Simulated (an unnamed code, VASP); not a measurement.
One calculation of SnGe2, two programs

The input INCAR:

```
SYSTEM = SnGe2
  ALGO = Normal
  EDIFF = 1E-6
  ENCUT = 520
  GGA = PE
  ISIF = 2
  ISMEAR = 0
  LASPH = .True.
  LCHARG = .False.
  LREAL = .False.
  LWAVE = .False.
  NBANDS = 96
  NELM = 60
  PREC = Accurate
  SIGMA = 0.2
```

The input KPOINTS:

```
k-points
0
Gamma
  6 4 2
  0 0 0
```

File POSCAR:

```
SnGe2
1.0
    4.2927116019      0.0000000000      0.0000000000
    0.0000000000      7.4351945967      0.0000000000
    0.0000000000      0.0000000000     10.5483878000
Sn Ge
4 8
Direct
    0.5000000000      0.1666666667      0.2080510000
    1.0000000000      0.6666666667      0.2080510000
    1.0000000000      0.3333333333      0.7919490000
    0.5000000000      0.8333333333      0.7919490000
    1.0000000000      0.3333333333      0.5364030000
    0.5000000000      0.8333333333      0.5364030000
    0.0000000000      0.0000000000      0.8820990000
    0.5000000000      0.5000000000      0.8820990000
    0.5000000000      0.1666666667      0.4635970000
    1.0000000000      0.6666666667      0.4635970000
    0.0000000000      0.0000000000      0.1179010000
    0.5000000000      0.5000000000      0.1179010000
```

Input for the unnamed code:

```yaml
crystal:
  lattice:
    - [4.2927116019, 0.0, 0.0]
    - [0.0, 7.4351945967, 0.0]
    - [0.0, 0.0, 10.5483878]
  atoms:
    - { symbol: Sn, position: [0.5, 0.1666666667, 0.208051] }
    - { symbol: Sn, position: [1.0, 0.6666666667, 0.208051] }
    - { symbol: Sn, position: [1.0, 0.3333333333, 0.791949] }
    - { symbol: Sn, position: [0.5, 0.8333333333, 0.791949] }
    - { symbol: Ge, position: [1.0, 0.3333333333, 0.536403] }
    - { symbol: Ge, position: [0.5, 0.8333333333, 0.536403] }
    - { symbol: Ge, position: [0.0, 0.0, 0.882099] }
    - { symbol: Ge, position: [0.5, 0.5, 0.882099] }
    - { symbol: Ge, position: [0.5, 0.1666666667, 0.463597] }
    - { symbol: Ge, position: [1.0, 0.6666666667, 0.463597] }
    - { symbol: Ge, position: [0.0, 0.0, 0.117901] }
    - { symbol: Ge, position: [0.5, 0.5, 0.117901] }
basis:
  ecutwfc: 420
kpoints:
  mp_grid: { grid: [6, 4, 2] }
hamiltonian:
  xc: pbe
scf:
  occupations: { method: gaussian, width: 0.2 }
  lower_state_search: "off"
output:
  forces: true
  stress: true
  eigenvalues: true
```

Alike in both runs: task single point; functional PBE; k mesh 6 × 4 × 2; occupations gaussian, width 0.2 eV; no spin polarisation.

```csv
,VASP,unnamed code
version,VASP 6.6.1,unnamed code
potentials or method,"VASP PAW PBE potentials, release 64 (Sn_d, Ge_d)","scalar-relativistic, plane waves, PAW"
plane-wave cutoff (eV),520,420
valence electrons in the cell,168,168
```

VASP gave:

- gap on the k mesh at the Fermi level (eV): none
- pressure (GPa): 0.0
- traceless stress, the component that is largest in VASP (GPa): 0.13
- rms of the force components (eV/Å): 0.025

Estimate the unnamed code's values.

gap on the k mesh at the Fermi level (eV): none; pressure (GPa): 0.1; traceless stress, the component that is largest in VASP (GPa): 0.13; rms of the force components (eV/Å): 0.026.

Atom by atom the forces differ by 0.001 eV/Å (rms over components). A gap of «none» marks a metal or a gap that the smearing closes.

How long it took:

|  | unnamed code | VASP |
| --- | --- | --- |
| wall time | 17 s | not given |
| run on | 4 threads | 1 core |
| processor | Intel Xeon Platinum 8259CL (Skylake/Cascade Lake) | Intel Xeon Platinum 8559C (Emerald Rapids) |
| launch command | `dft run input.yaml --threads 4 --pin off --max-ram 8192MiB --backend cpu --events-out ev --progress --plain --runs-dir out` | `mpirun -np 1 vasp_std > vasp.out` |

Each run was timed once on a host shared with other jobs, which can slow it. A time includes anything else that the run computed. The unnamed code was a development build. These times show the scale of the cost.
